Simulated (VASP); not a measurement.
Set up this calculation in VASP 6.6.1, as the native input.

```
Task                   : single point
Functional             : PBE
Potentials or basis    : VASP PAW PBE potentials, release 64 (W_sv, S)
Cutoff                 : 520 eV
k mesh                 : 12 × 12 × 4
Occupations            : gaussian, width 0.02 eV
Spin                   : no spin polarisation
Dipole correction      : no
Further INCAR settings : ALGO = Normal; EDIFF = 1e-06; NBANDS = 35
```

The structure of WS2 lies in POSCAR:

```
WS2
1.0
    3.1876581875      0.0000000000      0.0000000000
   -1.5938290938      2.7605929690      0.0000000000
    0.0000000000      0.0000000000     14.8568978330
W S
2 4
Direct
    0.3333333333      0.6666666667      0.2500000000
    0.6666666667      0.3333333333      0.7500000000
    0.3333333333      0.6666666667      0.6442490505
    0.6666666667      0.3333333333      0.1442490505
    0.3333333333      0.6666666667      0.8557509495
    0.6666666667      0.3333333333      0.3557509495
```

These files were run (other wordings do the same):

INCAR

```
PREC = Accurate
ENCUT = 520
EDIFF = 1E-6
ISMEAR = 0
SIGMA = 0.02
LREAL = False
LASPH = True
NELM = 60
ALGO = Normal
ISIF = 2
LWAVE = False
LCHARG = False
GGA = PE
NBANDS = 35
```

KPOINTS

```
regular mesh
0
Gamma
  12 12 4
```

Potentials or basis: VASP PAW PBE potentials, release 64 (W_sv, S).

Command:

```console
$ cat potpaw_PBE.64/W_sv/POTCAR potpaw_PBE.64/S/POTCAR > POTCAR
$ mpirun -np 1 vasp_std > vasp.out
```

Results of the run:

- Pressure: 0.0 GPa
- Band gap on the k mesh: 1.64 eV (least direct gap 1.80 eV)

Caveat: spin-orbit coupling is left out, which moves the levels of the heavy elements; this functional lacks dispersion, which binds layers or chains, so the pressure and a relaxed spacing across them are unreliable.

Wall time 7.9 min on 1 thread of Intel Xeon 8259CL, on a shared host, peak memory 0.34 GiB.
